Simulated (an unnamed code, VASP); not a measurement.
**ZrC4: VASP beside the unnamed code**

```
Zr C
1.0
     3.78610    0.00000    0.00000
    -1.89305    3.27886    0.00000
     0.00000    0.00000    4.25719
Zr C
1 4
Direct
  0.00000 0.00000 0.50000
  0.50000 0.00000 0.00000
  0.00000 0.50000 0.00000
  0.50000 0.50000 0.00000
  0.00000 0.00000 0.00000
```

Alike in both runs: functional PBE; k mesh 12 × 12 × 10; occupations gaussian, width 0.1 eV; no spin polarisation.

The unnamed code relaxed the structure, and its values are those at the end. VASP's run is a single point on that final structure, the one shown.

```csv
,VASP,unnamed code
version,VASP 6.6.1,unnamed code
potentials or method,"VASP PAW PBE potentials, release 64 (Zr_sv, C)","scalar-relativistic, plane waves, PAW"
plane-wave cutoff (eV),520,420
valence electrons in the cell,28,28
```

The unnamed code gave:

* gap on the k mesh at the Fermi level (eV): none
* pressure (GPa): 0.0

**Question.** Which values does VASP return?

**Answer.** gap on the k mesh at the Fermi level (eV): none; pressure (GPa): 0.1.

A gap of «none» marks a metal or a gap that the smearing closes.

Run times:

|  | VASP | unnamed code |
| --- | --- | --- |
| wall time | not given | 29 s |
| run on | 1 core | 1 thread |
| processor | AMD EPYC 9R45 (Zen 5) | Arm Neoverse V2 |
| launch command | `mpirun -np 1 vasp_std > vasp.out` | `dft run input.yaml --threads 1 --pin off --max-ram 2560MiB --backend cpu --events-out ev --progress --plain --runs-dir out` |

Each time is that of a single run on a host shared with other jobs, which can slow it. The unnamed code's time covers its whole relaxation, of 5 steps. The unnamed code was a development build. These times show the scale of the cost.
